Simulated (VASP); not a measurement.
GaP, 2 atoms in the cell. It takes space group Imm2 (No. 44, orthorhombic). Conventional cell: a = 3.816 Å, b = 3.876 Å, c = 5.397 Å, α = 90.00°, β = 90.00°, γ = 90.00°. Ga (site symmetry mm2) has 4 P at 2.34 to 2.35 Å within 3.1 Å. Within 3.1 Å of P (site symmetry mm2) lie 4 Ga at 2.34 to 2.35 Å. 

```yaml
Program: VASP 6.6.1
Task: single point
Functional: r2SCAN
Potentials_or_basis: VASP PAW PBE potentials, release 64 (Ga_d, P)
Cutoff: 550 eV
k_mesh: 8 × 8 × 8
Occupations: gaussian, width 0.01 eV
Spin: no spin polarisation
Dipole_correction: no
Further_INCAR_settings: ALGO = Normal; EDIFF = 1e-06; NBANDS = 16
```

Potentials or basis: VASP PAW PBE potentials, release 64 (Ga_d, P).

Run with:

```sh
$ cat potpaw_PBE.64/Ga_d/POTCAR potpaw_PBE.64/P/POTCAR > POTCAR
$ cp INCAR.step1 INCAR
$ mpirun -np 1 vasp_std > vasp.out
$ cp INCAR.step2 INCAR
$ mpirun -np 1 vasp_std > vasp.out
```

Hardware: 1 thread of Intel(R) Xeon(R) Platinum 8488C (Sapphire Rapids) (shared host).

Q: Estimate the wall time of this run.

A: Run time: 4.3 min on 1 thread of Intel(R) Xeon(R) Platinum 8488C (Sapphire Rapids), with other jobs on the host, peak memory 0.21 GiB. Counts: k points 95.
